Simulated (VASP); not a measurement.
# BaZrO3 (Pm-3m) in VASP: single point with PBEsol

Aim: the single point of BaZrO3 with PBEsol.

All numbers are computed with VASP 6.6.1; they aren't measurements. Logs are shortened: lines on timing, memory, paths and dates and some standing lists are left out, and cuts for length are marked.

### 1 The cell of the first run

It takes space group Pm-3m (No. 221, cubic). The conventional cell has a = 4.181 Å, b = 4.181 Å, c = 4.181 Å, α = 90.00°, β = 90.00°, γ = 90.00°. Ba (site symmetry m-3m) has 12 O at 2.96 Å and 8 Zr at 3.62 Å within 3.9 Å. Within 2.8 Å of Zr (site symmetry m-3m) lie 6 O at 2.09 Å. O (site symmetry 4/mmm) has 2 Zr at 2.09 Å within 2.8 Å.

### 2 Single point, PBEsol

File INCAR:

```
  PREC = Accurate
  ENCUT = 1340
  EDIFF = 1E-6
  ISMEAR = 0
  SIGMA = 0.01
  LREAL = F
  LASPH = T
  NELM = 120
  ALGO = Normal
  ISIF = 2
  LWAVE = F
  LCHARG = F
  GGA = PS
  NBANDS = 28
  GGA_COMPAT = F
```

File KPOINTS:

```
regular mesh
0
Gamma
  6 6 6
```

File POSCAR:

```
BaZrO3
1.0
    4.1806150123      0.0000000000      0.0000000000
    0.0000000000      4.1806150123      0.0000000000
    0.0000000000      0.0000000000      4.1806150123
Ba Zr O
1 1 3
Direct
    0.0000000000      0.0000000000      0.0000000000
    0.5000000000      0.5000000000      0.5000000000
    0.0000000000      0.5000000000      0.5000000000
    0.5000000000      0.0000000000      0.5000000000
    0.5000000000      0.5000000000      0.0000000000
```

Potentials or basis: VASP PAW PBE potentials, release 64 (Ba_sv, Zr_sv, O_h).

On the command line:

```sh
cat potpaw_PBE.64/Ba_sv/POTCAR potpaw_PBE.64/Zr_sv/POTCAR potpaw_PBE.64/O_h/POTCAR > POTCAR
mpirun -np 1 vasp_std > vasp.out
```

OUTCAR:

```text
PREC = Accurate
   ENCUT = 1340
   EDIFF = 1E-6
   ISMEAR = 0
   LREAL = F
   LASPH = T
   NELM = 120
   ISIF = 2
   GGA = PS

 ion  position               nearest neighbor table
   1  0.000  0.000  0.000-   3 2.96   4 2.96   5 2.96   3 2.96   4 2.96   3 2.96   5 2.96   3 2.96
                             4 2.96   5 2.96   4 2.96   5 2.96   2 3.62   2 3.62   2 3.62   2 3.62
   2  0.500  0.500  0.500-   3 2.09   4 2.09   5 2.09   5 2.09   4 2.09   3 2.09   1 3.62   1 3.62
                             1 3.62   1 3.62   1 3.62   1 3.62   1 3.62   1 3.62
   3  0.000  0.500  0.500-   2 2.09   2 2.09   1 2.96   1 2.96   1 2.96   1 2.96
   4  0.500  0.000  0.500-   2 2.09   2 2.09   1 2.96   1 2.96   1 2.96   1 2.96
   5  0.500  0.500  0.000-   2 2.09   2 2.09   1 2.96   1 2.96   1 2.96   1 2.96

  LATTYP: Found a simple cubic cell.
 ALAT       =     4.1806150123

  Lattice vectors:

 A1 = (   4.1806150123,   0.0000000000,   0.0000000000)
 A2 = (   0.0000000000,   4.1806150123,   0.0000000000)
 A3 = (   0.0000000000,   0.0000000000,   4.1806150123)

Analysis of symmetry for initial positions (statically):
=====================================================================
 Subroutine PRICEL returns:
 Original cell was already a primitive cell.

 Routine SETGRP: Setting up the symmetry group for a
 simple cubic supercell.

 Subroutine GETGRP returns: Found 48 space group operations
 (whereof 48 operations were pure point group operations)
 out of a pool of 48 trial point group operations.

The static configuration has the point symmetry O_h .

Analysis of symmetry for dynamics (positions and initial velocities):
=====================================================================
 Subroutine PRICEL returns:
 Original cell was already a primitive cell.

 Routine SETGRP: Setting up the symmetry group for a
 simple cubic supercell.

 Subroutine GETGRP returns: Found 48 space group operations
 (whereof 48 operations were pure point group operations)
 out of a pool of 48 trial point group operations.

The dynamic configuration has the point symmetry O_h .

 Subroutine INISYM returns: Found 48 space group operations
 (whereof 48 operations are pure point group operations),
 and found     1 'primitive' translations

----------------------------------------------------------------------------------------

                                     Primitive cell

  volume of cell :      73.0669

  direct lattice vectors                    reciprocal lattice vectors
     4.180615012  0.000000000  0.000000000     0.239199256  0.000000000  0.000000000
     0.000000000  4.180615012  0.000000000     0.000000000  0.239199256  0.000000000
     0.000000000  0.000000000  4.180615012     0.000000000  0.000000000  0.239199256

  length of vectors
     4.180615012  4.180615012  4.180615012     0.239199256  0.239199256  0.239199256

  position of ions in fractional coordinates (direct lattice)
     0.000000000  0.000000000  0.000000000
     0.500000000  0.500000000  0.500000000
     0.000000000  0.500000000  0.500000000
     0.500000000  0.000000000  0.500000000
     0.500000000  0.500000000  0.000000000

  ion indices of the primitive-cell ions
   primitive index   ion index
                 1           1
                 2           2
                 3           3
                 4           4
                 5           5

----------------------------------------------------------------------------------------

 KPOINTS: regular mesh

Automatic generation of k-mesh.
 Grid dimensions read from file:
 generate k-points for:    6    6    6

 Generating k-lattice:

  Cartesian coordinates                     Fractional coordinates (reciprocal lattice)
     0.039866543  0.000000000  0.000000000     0.166666667  0.000000000  0.000000000
     0.000000000  0.039866543  0.000000000     0.000000000  0.166666667  0.000000000
     0.000000000  0.000000000  0.039866543     0.000000000  0.000000000  0.166666667

  Length of vectors
     0.039866543  0.039866543  0.039866543

  Shift w.r.t. Gamma in fractional coordinates (k-lattice)
     0.000000000  0.000000000  0.000000000

 Subroutine IBZKPT returns following result:
 ===========================================

 Found     20 irreducible k-points:

 Following reciprocal coordinates:
            Coordinates               Weight
  0.000000  0.000000  0.000000      1.000000
  0.166667  0.000000  0.000000      6.000000
  0.333333  0.000000  0.000000      6.000000
  0.500000  0.000000  0.000000      3.000000
  0.166667  0.166667  0.000000     12.000000
  0.333333  0.166667  0.000000     24.000000
[... 12 lines left out ...]
  0.500000  0.500000  0.333333      6.000000
  0.500000  0.500000  0.500000      1.000000
   k-points           NKPTS =     20   k-points in BZ     NKDIM =     20   number of bands    NBANDS=     28
   number of dos      NEDOS =    301   number of ions     NIONS =      5
   total plane-waves  NPLWV = 125000
   dimension x,y,z NGX =    50 NGY =   50 NGZ =   50
   dimension x,y,z NGXF=   100 NGYF=  100 NGZF=  100
   ions per type =               1   1   3
   NGX,Y,Z   is equivalent  to a cutoff of  19.88, 19.88, 19.88 a.u.
   NGXF,Y,Z  is equivalent  to a cutoff of  39.77, 39.77, 39.77 a.u.
 SYSTEM =  unknown system
   PREC   = accura    normal or accurate (medium, high low for compatibility)
   ISTART =      0    job   : 0-new  1-cont  2-samecut
   ICHARG =      2    charge: 1-file 2-atom 10-const
   ISPIN  =      1    spin polarized calculation?
   LNONCOLLINEAR =      F non collinear calculations
   LSORBIT =      F    spin-orbit coupling
   LASPH  =      T    aspherical Exc in radial PAW
   ENCUT  = 1340.0 eV  98.49 Ry    9.92 a.u.  12.48 12.48 12.48*2*pi/ulx,y,z
   NELM   =    120;   NELMIN=  2; NELMDL= -5     # of ELM steps
   EDIFF  = 0.1E-05   stopping-criterion for ELM
   LREAL  =      F    real-space projection
[... 7 lines left out ...]
   TEBEG  =    0.0;   TEEND  =   0.0 temperature during run
   PSTRESS=    0.0 pullay stress
   NELECT =      40.0000    total number of electrons
   NUPDOWN=      -1.0000    fix difference up-down
   EMIN   =  10.00;   EMAX   =-10.00  energy-range for DOS
   EFERMI =   0.00;   METHOD = LEGACY
   ISMEAR =     0;   SIGMA  =   0.01  broadening in eV -4-tet -1-fermi 0-gaus
   EFERMI_NEDOS =   21; number of points for ismear=-14 and -15
   IALGO  =     38    algorithm
   IMIX   =      4    mixing-type and parameters
     AMIX     =   0.40;   BMIX     =  1.00
     AMIX_MAG =   1.60;   BMIX_MAG =  1.00
  volume/ion in A,a.u.               =      14.61        98.62
  Fermi-wavevector in a.u.,A,eV,Ry     =   1.339228  2.530775 24.402494  1.793533
  Thomas-Fermi vector in A             =   2.467637
   LORBIT       =      0    0 simple, 1 ext, 2 COOP (PROOUT), +10 PAW based schemes
   GGA     = PS    functional components
   LHFCALC =     F    Hartree Fock is set to
   AEXX    =    0.0000 exact exchange contribution
   IVDW    =     0    specifies the selected vdW correction
   LEPSILON=     F    determine dielectric tensor
   LRPA    =     F    only Hartree local field effects (RPA)
 non-spin polarized calculation
 Gauss-broadening in eV      SIGMA  =   0.01
  energy-cutoff  :     1340.00
  volume of cell :       73.07
 maximum number of plane-waves:      8217
 NGX is ok and might be reduce to    50
   NGX = 25   NGY = 25   NGZ = 25

 number of electron      40.0000000 magnetization

 Free energy of the ion-electron system (eV)
  ---------------------------------------------------
  ext. energy  EPLUGINS =         0.00000000
  ---------------------------------------------------
  free energy    TOTEN  =       -43.64169900 eV

  energy without entropy =      -43.64169900  energy(sigma->0) =      -43.64169900

 E-fermi :   4.0717     XC(G=0): -11.0645

 val. band max:        4.0013616419   @ k =   0.5000   0.5000   0.5000
 cond. band min:       7.1287576143   @ k =   0.0000   0.0000   0.0000
 fundamental gap:      3.1273959724
 Fermi energy:         4.0716818321

 k-point     1 :       0.0000    0.0000    0.0000
  band No.  band energies     occupation
      1     -42.8224      2.00000
      2     -21.2133      2.00000
      3     -21.0437      2.00000
      4     -21.0437      2.00000
      5     -21.0437      2.00000
      6     -12.2966      2.00000
[... 20 lines left out ...]
     27      11.5540      0.00000
     28      11.5540      0.00000

 k-point     2 :       0.1667    0.0000    0.0000
  band No.  band energies     occupation
      1     -42.8215      2.00000
      2     -21.2863      2.00000
      3     -21.0418      2.00000
      4     -21.0418      2.00000
      5     -21.0215      2.00000
      6     -12.3064      2.00000
[... 20 lines left out ...]
     27      11.5552      0.00000
     28      12.2255      0.00000

 k-point     3 :       0.3333    0.0000    0.0000
  band No.  band energies     occupation
      1     -42.8198      2.00000
      2     -21.4173      2.00000
      3     -21.0380      2.00000
      4     -21.0380      2.00000
      5     -20.9865      2.00000
      6     -12.4202      2.00000
[... 20 lines left out ...]
     27      11.6025      0.00000
     28      11.7996      0.00000

 k-point     4 :       0.5000    0.0000    0.0000
  band No.  band energies     occupation
      1     -42.8189      2.00000
      2     -21.4787      2.00000
      3     -21.0362      2.00000
      4     -21.0362      2.00000
      5     -20.9703      2.00000
      6     -12.4840      2.00000
[... 20 lines left out ...]
     27      11.5383      0.00000
     28      12.5462      0.00000

 k-point     5 :       0.1667    0.1667    0.0000
  band No.  band energies     occupation
      1     -42.8206      2.00000
      2     -21.3037      2.00000
      3     -21.1102      2.00000
      4     -21.0400      2.00000
      5     -20.9874      2.00000
      6     -12.2557      2.00000
[... 20 lines left out ...]
     27      11.9889      0.00000
     28      12.1487      0.00000

 k-point     6 :       0.3333    0.1667    0.0000
  band No.  band energies     occupation
      1     -42.8189      2.00000
      2     -21.3906      2.00000
      3     -21.1224      2.00000
      4     -21.0363      2.00000
      5     -20.9860      2.00000
      6     -12.3027      2.00000
[... 339 lines left out ...]
      5     -21.0549      2.00000
      6     -11.4904      2.00000
[... 20 lines left out ...]
     27      12.3076      0.00000
     28      12.3076      0.00000

 k-point    18 :       0.5000    0.3333    0.3333
  band No.  band energies     occupation
      1     -42.8137      2.00000
      2     -21.3110      2.00000
      3     -21.2305      2.00000
      4     -21.2283      2.00000
      5     -21.0764      2.00000
      6     -11.4290      2.00000
[... 20 lines left out ...]
     27      12.2820      0.00000
     28      12.9944      0.00000

 k-point    19 :       0.5000    0.5000    0.3333
  band No.  band energies     occupation
      1     -42.8128      2.00000
      2     -21.2917      2.00000
      3     -21.2917      2.00000
      4     -21.2269      2.00000
      5     -21.0843      2.00000
      6     -11.3277      2.00000
[... 20 lines left out ...]
     27      12.5532      0.00000
     28      13.3466      0.00000

 k-point    20 :       0.5000    0.5000    0.5000
  band No.  band energies     occupation
      1     -42.8119      2.00000
      2     -21.2891      2.00000
      3     -21.2891      2.00000
      4     -21.2891      2.00000
      5     -21.0746      2.00000
      6     -11.0300      2.00000
[... 20 lines left out ...]
     27      13.2204      0.00000
     28      13.2204      0.00000

------------------------ aborting loop because EDIFF is reached ----------------------------------------

  FORCE on cell =-STRESS in cart. coord.  units (eV):
  Direction    XX          YY          ZZ          XY          YZ          ZX
  --------------------------------------------------------------------------------------
  -------------------------------------------------------------------------------------
  Total        0.4799098      0.4799098      0.4799098     -0.0000000      0.0000000      0.0000000
  in kB       10.5232438     10.5232438     10.5232438     -0.0000000      0.0000000      0.0000000
  external PRESSURE =      10.5232438 kB  Pullay stress =       0.0000000 kB

 VOLUME and BASIS-vectors are now :
 -----------------------------------------------------------------------------
  energy-cutoff  :     1340.00
  volume of cell :       73.07
      direct lattice vectors                 reciprocal lattice vectors
     4.180615012  0.000000000  0.000000000     0.239199256  0.000000000  0.000000000
     0.000000000  4.180615012  0.000000000     0.000000000  0.239199256  0.000000000
     0.000000000  0.000000000  4.180615012     0.000000000  0.000000000  0.239199256

 POSITION                                       TOTAL-FORCE (eV/Angst)
 -----------------------------------------------------------------------------------
      0.00000      0.00000      0.00000         0.000000      0.000000      0.000000
      2.09031      2.09031      2.09031         0.000000      0.000000      0.000000
      0.00000      2.09031      2.09031         0.000000      0.000000      0.000000
      2.09031      0.00000      2.09031         0.000000      0.000000      0.000000
      2.09031      2.09031      0.00000         0.000000      0.000000      0.000000
 -----------------------------------------------------------------------------------
    total drift:                                0.000000     -0.000000      0.000000

  FREE ENERGIE OF THE ION-ELECTRON SYSTEM (eV)
  ---------------------------------------------------
  free  energy   TOTEN  =       -43.6416989968 eV

  energy  without entropy=      -43.6416989968  energy(sigma->0) =      -43.64169900
```

Run time: 2.2 min. Hardware: 1 thread of Intel Xeon Platinum 8259CL at 2.50GHz (Skylake/Cascade Lake), shared host; peak memory 0.45 GiB.

Results:

| Property | Result |
| --- | --- |
| Free energy | -43.6417 eV |
| Pressure | 1.1 GPa |
| Band gap on the k mesh | 3.13 eV (least direct gap 3.34 eV) |

Levels at points of the mesh, in eV from the valence-band top:
| k point | band 17 | band 18 | band 19 | band 20 | band 21 | band 22 | band 23 | band 24 |
| --- | --- | --- | --- | --- | --- | --- | --- | --- |
| (0.00, 0.00, 0.00) | -1.01 | -0.21 | -0.21 | -0.21 | 3.13 | 3.13 | 3.13 | 4.56 |
| (0.50, 0.00, 0.00) | -1.77 | -1.74 | -0.44 | -0.44 | 3.59 | 5.74 | 5.74 | 6.39 |
| (0.50, 0.50, 0.00) | -0.94 | -0.94 | -0.77 | -0.08 | 5.71 | 5.71 | 6.47 | 6.50 |
| (0.50, 0.50, 0.50) | -2.56 | 0.00 | 0.00 | 0.00 | 5.94 | 5.94 | 5.94 | 7.07 |

Caveat: the PAW data sets were made with another functional, which shifts forces and pressure a little; spin-orbit coupling is left out, which moves the levels of the heavy elements. Expect the measured gap to be larger: semilocal functionals such as PBEsol lack the derivative discontinuity.
